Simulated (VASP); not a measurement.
# BaZrO3 (Pm-3m) in VASP: single point with HSE06

Aim: the single point of BaZrO3 with HSE06.

Program: VASP 6.6.1. These are calculated values, not measurements. Logs are shortened: lines on timing, memory, paths and dates and some standing lists are left out, and cuts for length are marked.

## (1) The cell of the first run

The structure is cubic, space group Pm-3m (No. 221). The conventional cell has a = 4.227 Å, b = 4.227 Å, c = 4.227 Å, α = 90.00°, β = 90.00°, γ = 90.00°. Ba (site symmetry m-3m) has 12 O at 2.99 Å and 8 Zr at 3.66 Å within 3.9 Å. Zr (site symmetry m-3m) has 6 O at 2.11 Å within 2.8 Å. Within 2.8 Å of O (site symmetry 4/mmm) lie 2 Zr at 2.11 Å.

## (2) Single point, HSE06

Contents of POSCAR:

```
BaZrO3
1.0
    4.2272054800      0.0000000000      0.0000000000
    0.0000000000      4.2272054800      0.0000000000
    0.0000000000      0.0000000000      4.2272054800
Ba Zr O
1 1 3
Direct
    0.0000000000      0.0000000000      0.0000000000
    0.5000000000      0.5000000000      0.5000000000
    0.5000000000      0.5000000000      0.0000000000
    0.5000000000      0.0000000000      0.5000000000
    0.0000000000      0.5000000000      0.5000000000
```

Contents of INCAR.step1:

```
SYSTEM = BaZrO3
PREC = Accurate
ENCUT = 520
EDIFF = 1E-5
ISMEAR = 0
SIGMA = 0.01
LREAL = .False.
LASPH = .True.
NELM = 100
ALGO = Normal
ISIF = 2
LWAVE = .True.
LCHARG = .False.
NBANDS = 28
GGA = PE
```

Contents of INCAR.step2:

```
SYSTEM = BaZrO3
PREC = Accurate
ENCUT = 520
EDIFF = 1E-7
ISMEAR = 0
SIGMA = 0.01
LREAL = .False.
LASPH = .True.
NELM = 100
ALGO = Normal
ISIF = 2
LWAVE = .False.
LCHARG = .False.
GGA = PE
LHFCALC = .True.
HFSCREEN = 0.2079
PRECFOCK = Fast
NBANDS = 28
ISTART = 1
```

Contents of KPOINTS:

```
Automatic mesh
0
Gamma
  4 4 4
  0 0 0
```

Potentials or basis: VASP PAW PBE potentials, release 64 (Ba_sv, Zr_sv, O).

Launch:

```sh
$ cat potpaw_PBE.64/Ba_sv/POTCAR potpaw_PBE.64/Zr_sv/POTCAR potpaw_PBE.64/O/POTCAR > POTCAR
$ cp INCAR.step1 INCAR
$ mpirun -np 1 vasp_std > vasp.out
$ cp INCAR.step2 INCAR
$ mpirun -np 1 vasp_std > vasp.out
```

OUTCAR:

```text
SYSTEM = BaZrO3
   PREC = Accurate
   ENCUT = 520
   EDIFF = 1E-7
   ISMEAR = 0
   LREAL = .False.
   LASPH = .True.
   NELM = 100
   ISIF = 2
   GGA = PE
   LHFCALC = .True.
   HFSCREEN = 0.2079
   PRECFOCK = Fast
   ISTART = 1

 ion  position               nearest neighbor table
   1  0.000  0.000  0.000-   3 2.99   4 2.99   5 2.99   4 2.99   5 2.99   3 2.99   5 2.99   5 2.99
                             3 2.99   4 2.99   4 2.99   3 2.99   2 3.66   2 3.66   2 3.66   2 3.66
   2  0.500  0.500  0.500-   3 2.11   4 2.11   5 2.11   3 2.11   4 2.11   5 2.11   1 3.66   1 3.66
                             1 3.66   1 3.66   1 3.66   1 3.66   1 3.66   1 3.66
   3  0.500  0.500  0.000-   2 2.11   2 2.11   1 2.99   1 2.99   1 2.99   1 2.99
   4  0.500  0.000  0.500-   2 2.11   2 2.11   1 2.99   1 2.99   1 2.99   1 2.99
   5  0.000  0.500  0.500-   2 2.11   2 2.11   1 2.99   1 2.99   1 2.99   1 2.99

  LATTYP: Found a simple cubic cell.
 ALAT       =     4.2272054800

  Lattice vectors:

 A1 = (   4.2272054800,   0.0000000000,   0.0000000000)
 A2 = (   0.0000000000,   4.2272054800,   0.0000000000)
 A3 = (   0.0000000000,   0.0000000000,   4.2272054800)

Analysis of symmetry for initial positions (statically):
=====================================================================
 Subroutine PRICEL returns:
 Original cell was already a primitive cell.

 Routine SETGRP: Setting up the symmetry group for a
 simple cubic supercell.

 Subroutine GETGRP returns: Found 48 space group operations
 (whereof 48 operations were pure point group operations)
 out of a pool of 48 trial point group operations.

The static configuration has the point symmetry O_h .

Analysis of symmetry for dynamics (positions and initial velocities):
=====================================================================
 Subroutine PRICEL returns:
 Original cell was already a primitive cell.

 Routine SETGRP: Setting up the symmetry group for a
 simple cubic supercell.

 Subroutine GETGRP returns: Found 48 space group operations
 (whereof 48 operations were pure point group operations)
 out of a pool of 48 trial point group operations.

The dynamic configuration has the point symmetry O_h .

 Subroutine INISYM returns: Found 48 space group operations
 (whereof 48 operations are pure point group operations),
 and found     1 'primitive' translations

----------------------------------------------------------------------------------------

                                     Primitive cell

  volume of cell :      75.5371

  direct lattice vectors                    reciprocal lattice vectors
     4.227205480  0.000000000  0.000000000     0.236562903  0.000000000  0.000000000
     0.000000000  4.227205480  0.000000000     0.000000000  0.236562903  0.000000000
     0.000000000  0.000000000  4.227205480     0.000000000  0.000000000  0.236562903

  length of vectors
     4.227205480  4.227205480  4.227205480     0.236562903  0.236562903  0.236562903

  position of ions in fractional coordinates (direct lattice)
     0.000000000  0.000000000  0.000000000
     0.500000000  0.500000000  0.500000000
     0.500000000  0.500000000  0.000000000
     0.500000000  0.000000000  0.500000000
     0.000000000  0.500000000  0.500000000

  ion indices of the primitive-cell ions
   primitive index   ion index
                 1           1
                 2           2
                 3           3
                 4           4
                 5           5

----------------------------------------------------------------------------------------

 KPOINTS: Automatic mesh

Automatic generation of k-mesh.
 Grid dimensions read from file:
 generate k-points for:    4    4    4

 Generating k-lattice:

  Cartesian coordinates                     Fractional coordinates (reciprocal lattice)
     0.059140726  0.000000000  0.000000000     0.250000000  0.000000000  0.000000000
     0.000000000  0.059140726  0.000000000     0.000000000  0.250000000  0.000000000
     0.000000000  0.000000000  0.059140726     0.000000000  0.000000000  0.250000000

  Length of vectors
     0.059140726  0.059140726  0.059140726

  Shift w.r.t. Gamma in fractional coordinates (k-lattice)
     0.000000000  0.000000000  0.000000000

 Subroutine IBZKPT returns following result:
 ===========================================

 Found     10 irreducible k-points:

 Following reciprocal coordinates:
            Coordinates               Weight
  0.000000  0.000000  0.000000      1.000000
  0.250000  0.000000  0.000000      6.000000
  0.500000  0.000000  0.000000      3.000000
  0.250000  0.250000  0.000000     12.000000
  0.500000  0.250000  0.000000     12.000000
  0.500000  0.500000  0.000000      3.000000
  0.250000  0.250000  0.250000      8.000000
  0.500000  0.250000  0.250000     12.000000
  0.500000  0.500000  0.250000      6.000000
  0.500000  0.500000  0.500000      1.000000
   k-points           NKPTS =     10   k-points in BZ     NKDIM =     64   number of bands    NBANDS=     28
   number of dos      NEDOS =    301   number of ions     NIONS =      5
   total plane-waves  NPLWV =  32768
   dimension x,y,z NGX =    32 NGY =   32 NGZ =   32
   dimension x,y,z NGXF=    64 NGYF=   64 NGZF=   64
   ions per type =               1   1   3
   NGX,Y,Z   is equivalent  to a cutoff of  12.58, 12.58, 12.58 a.u.
   NGXF,Y,Z  is equivalent  to a cutoff of  25.17, 25.17, 25.17 a.u.
 SYSTEM =  BaZrO3
   PREC   = accura    normal or accurate (medium, high low for compatibility)
   ISTART =      1    job   : 0-new  1-cont  2-samecut
   ICHARG =      0    charge: 1-file 2-atom 10-const
   ISPIN  =      1    spin polarized calculation?
   LNONCOLLINEAR =      F non collinear calculations
   LSORBIT =      F    spin-orbit coupling
   LASPH  =      T    aspherical Exc in radial PAW
   ENCUT  =  520.0 eV  38.22 Ry    6.18 a.u.   7.86  7.86  7.86*2*pi/ulx,y,z
   NELM   =    100;   NELMIN=  2; NELMDL=  0     # of ELM steps
   EDIFF  = 0.1E-06   stopping-criterion for ELM
   LREAL  =      F    real-space projection
   EDIFFG = 0.1E-05   stopping-criterion for IOM
   NSW    =      0    number of steps for IOM
   IBRION =     -1    ionic relax: 0-MD 1-quasi-New 2-CG
   NFREE  =      0    steps in history (QN), initial steepest desc. (CG)
   ISIF   =      2    stress and relaxation
   ISYM   =      3    0-nonsym 1-usesym 2-fastsym
   POTIM  = 0.5000    time-step for ionic-motion
   TEBEG  =    0.0;   TEEND  =   0.0 temperature during run
   PSTRESS=    0.0 pullay stress
   NELECT =      40.0000    total number of electrons
   NUPDOWN=      -1.0000    fix difference up-down
   EMIN   =  10.00;   EMAX   =-10.00  energy-range for DOS
   EFERMI =   0.00;   METHOD = LEGACY
   ISMEAR =     0;   SIGMA  =   0.01  broadening in eV -4-tet -1-fermi 0-gaus
   EFERMI_NEDOS =   21; number of points for ismear=-14 and -15
   IALGO  =     38    algorithm
   IMIX   =      1    mixing-type and parameters
     AMIX     =   0.40;   BMIX     =  1.00
     AMIX_MAG =   1.60;   BMIX_MAG =  1.00
  volume/ion in A,a.u.               =      15.11       101.95
  Fermi-wavevector in a.u.,A,eV,Ry     =   1.324468  2.502882 23.867551  1.754215
  Thomas-Fermi vector in A             =   2.454000
   LORBIT       =      0    0 simple, 1 ext, 2 COOP (PROOUT), +10 PAW based schemes
   GGA     = PE    functional components
   LHFCALC =     T    Hartree Fock is set to
   PRECFOCK=fast      Normal, Fast or Accurate (Low or Medium for compatibility)
   ENCUT4O =  -1.0   cutoff for four orbital integrals eV
   NKREDX  =     1    reduce k-point grid by
   NKREDY  =     1    reduce k-point grid by
   NKREDZ  =     1    reduce k-point grid by
   AEXX    =    0.2500 exact exchange contribution
   HFSCREEN=    0.2079 screening length (either q_TF or 0.3 A-1)
   HFSCREENC=   0.2079 screening length for correlation (either q_TF or 0.3 A-1)
   ENCUTFOCK=  -1.0 apply spherical cutoff to Coloumb kernel
   IVDW    =     0    specifies the selected vdW correction
   LEPSILON=     F    determine dielectric tensor
   LRPA    =     F    only Hartree local field effects (RPA)
 non-spin polarized calculation
 Gauss-broadening in eV      SIGMA  =   0.01
  energy-cutoff  :      520.00
  volume of cell :       75.54
 maximum number of plane-waves:      2048
 NGX is ok and might be reduce to    32
  NGX = 18; NGY = 18; NGZ = 18

 number of electron      39.9999986 magnetization

 Free energy of the ion-electron system (eV)
  ---------------------------------------------------
  ext. energy  EPLUGINS =         0.00000000
  ---------------------------------------------------
  free energy    TOTEN  =       -49.80093277 eV

  energy without entropy =      -49.80093277  energy(sigma->0) =      -49.80093277

 E-fermi :   2.6253     XC(G=0):  -8.7635

 val. band max:        2.5791852081   @ k =   0.5000   0.5000   0.5000
 cond. band min:       7.1805265937   @ k =   0.0000   0.0000   0.0000
 fundamental gap:      4.6013413856
 Fermi energy:         2.6252505727

 k-point     1 :       0.0000    0.0000    0.0000
  band No.  band energies     occupation
      1     -47.4912      2.00000
      2     -24.2379      2.00000
      3     -24.2379      2.00000
      4     -24.2379      2.00000
      5     -24.1811      2.00000
      6     -15.3416      2.00000
[... 20 lines left out ...]
     27      11.3838      0.00000
     28      11.3838      0.00000

 k-point     2 :       0.2500    0.0000    0.0000
  band No.  band energies     occupation
      1     -47.4895      2.00000
      2     -24.4624      2.00000
      3     -24.2332      2.00000
      4     -24.2332      2.00000
      5     -24.0616      2.00000
      6     -15.3745      2.00000
[... 20 lines left out ...]
     27      11.3850      0.00000
     28      12.0068      0.00000

 k-point     3 :       0.5000    0.0000    0.0000
  band No.  band energies     occupation
      1     -47.4878      2.00000
      2     -24.6101      2.00000
      3     -24.2286      2.00000
      4     -24.2286      2.00000
      5     -24.0114      2.00000
      6     -15.4748      2.00000
[... 182 lines left out ...]
      3     -24.4927      2.00000
      4     -24.3572      2.00000
      5     -24.0675      2.00000
      6     -14.6429      2.00000
[... 20 lines left out ...]
     27      12.2876      0.00000
     28      13.5644      0.00000

 k-point    10 :       0.5000    0.5000    0.5000
  band No.  band energies     occupation
      1     -47.4812      2.00000
      2     -24.4869      2.00000
      3     -24.4869      2.00000
      4     -24.4869      2.00000
      5     -24.0494      2.00000
      6     -14.0744      2.00000
[... 20 lines left out ...]
     27      13.3050      0.00000
     28      13.3050      0.00000

------------------------ aborting loop because EDIFF is reached ----------------------------------------

  FORCE on cell =-STRESS in cart. coord.  units (eV):
  Direction    XX          YY          ZZ          XY          YZ          ZX
  --------------------------------------------------------------------------------------
  -------------------------------------------------------------------------------------
  Total       -1.3946157     -1.3946157     -1.3946157     -0.0000000      0.0000000     -0.0000000
  in kB      -29.5804690    -29.5804690    -29.5804690     -0.0000000      0.0000000     -0.0000000
  external PRESSURE =     -29.5804690 kB  Pullay stress =       0.0000000 kB

 VOLUME and BASIS-vectors are now :
 -----------------------------------------------------------------------------
  energy-cutoff  :      520.00
  volume of cell :       75.54
      direct lattice vectors                 reciprocal lattice vectors
     4.227205480  0.000000000  0.000000000     0.236562903  0.000000000  0.000000000
     0.000000000  4.227205480  0.000000000     0.000000000  0.236562903  0.000000000
     0.000000000  0.000000000  4.227205480     0.000000000  0.000000000  0.236562903

 POSITION                                       TOTAL-FORCE (eV/Angst)
 -----------------------------------------------------------------------------------
      0.00000      0.00000      0.00000         0.000000      0.000000      0.000000
      2.11360      2.11360      2.11360         0.000000      0.000000      0.000000
      2.11360      2.11360      0.00000         0.000000      0.000000      0.000000
      2.11360      0.00000      2.11360         0.000000      0.000000      0.000000
      0.00000      2.11360      2.11360         0.000000      0.000000      0.000000
 -----------------------------------------------------------------------------------
    total drift:                                0.000000      0.000000      0.000000

  FREE ENERGIE OF THE ION-ELECTRON SYSTEM (eV)
  ---------------------------------------------------
  free  energy   TOTEN  =       -49.8009327703 eV

  energy  without entropy=      -49.8009327703  energy(sigma->0) =      -49.80093277
```

Run time: 26 min. Hardware: 1 thread of Intel Xeon Platinum 8275CL at 3.00GHz (Skylake/Cascade Lake), shared host; peak memory 0.31 GiB.

What came out:

```
Free energy            : -49.8009 eV
Pressure               : -3.0 GPa
Band gap on the k mesh : 4.60 eV (least direct gap 4.91 eV)
```

Levels at points of the mesh, in eV from the valence-band top:
| k point | band 18 | band 19 | band 20 | band 21 | band 22 | band 23 |
| --- | --- | --- | --- | --- | --- | --- |
| (0.00, 0.00, 0.00) | -0.31 | -0.31 | -0.31 | 4.60 | 4.60 | 4.60 |
| (0.50, 0.00, 0.00) | -1.69 | -0.59 | -0.59 | 5.06 | 7.21 | 7.21 |
| (0.50, 0.50, 0.00) | -1.00 | -1.00 | -0.07 | 7.17 | 7.17 | 7.96 |
| (0.50, 0.50, 0.50) | 0.00 | 0.00 | 0.00 | 7.42 | 7.42 | 7.42 |

Caveat: the PAW data sets were made with another functional, which shifts forces and pressure a little; spin-orbit coupling is left out, which moves the levels of the heavy elements.
